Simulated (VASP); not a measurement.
Here is a VASP 6.6.1 calculation.

File INCAR:

```
ALGO = Normal
EDIFF = 1E-6
ENCUT = 500
GGA = PE
GGA_COMPAT = F
ISIF = 2
ISMEAR = 0
LASPH = T
LCHARG = T
LELF = T
LREAL = F
LVHAR = T
LWAVE = F
NBANDS = 30
NELM = 120
PREC = Accurate
SIGMA = 0.15
```

File KPOINTS:

```
k-points
0
Gamma
  3 3 2
```

The input POSCAR:

```
Rb2PbS2
1.0
    5.4110975306      0.0000000000      0.0000000000
    0.0000000000      5.4110975306      0.0000000000
    0.0000000000      0.0000000000      6.0462180413
Rb Pb S
2 1 2
Direct
    0.5000000000      0.0000000000      0.6475456658
    0.0000000000      0.5000000000      0.6475456658
    0.5000000000      0.5000000000      0.1638706820
    0.0000000000      0.0000000000      0.9490270169
    0.0000000000      0.0000000000      0.2974886296
```

Potentials or basis: VASP PAW PBE potentials, release 64 (Rb_sv, Pb_d, S).

Launch:

```bash
$ cat potpaw_PBE.64/Rb_sv/POTCAR potpaw_PBE.64/Pb_d/POTCAR potpaw_PBE.64/S/POTCAR > POTCAR
$ mpirun -np 1 vasp_std > vasp.out
```

Problem. Predict the pressure.

Solution. 0.0 GPa.

Problem. Predict the largest force.

Solution. 0.080 eV/Å.

Problem. What does it give for the band gap on the k mesh?

Solution. Zero (bands 22 and 23 overlap by 0.07 eV).

Forces on the atoms (eV/Å):
```
Rb   0.000  0.000 -0.003
Rb   0.000  0.000 -0.003
Pb   0.000  0.000 -0.032
S    0.000  0.000  0.080
S    0.000  0.000 -0.041
```

Caveat: the k points lie up to 0.52 Å⁻¹ apart; spin-orbit coupling is left out, which moves the levels of the heavy elements.

Timing: the PBE single point behind this (5 atoms in its input) took 38 s on one MPI rank of Intel Xeon 8481C. The host was shared with other jobs, which can slow a run.
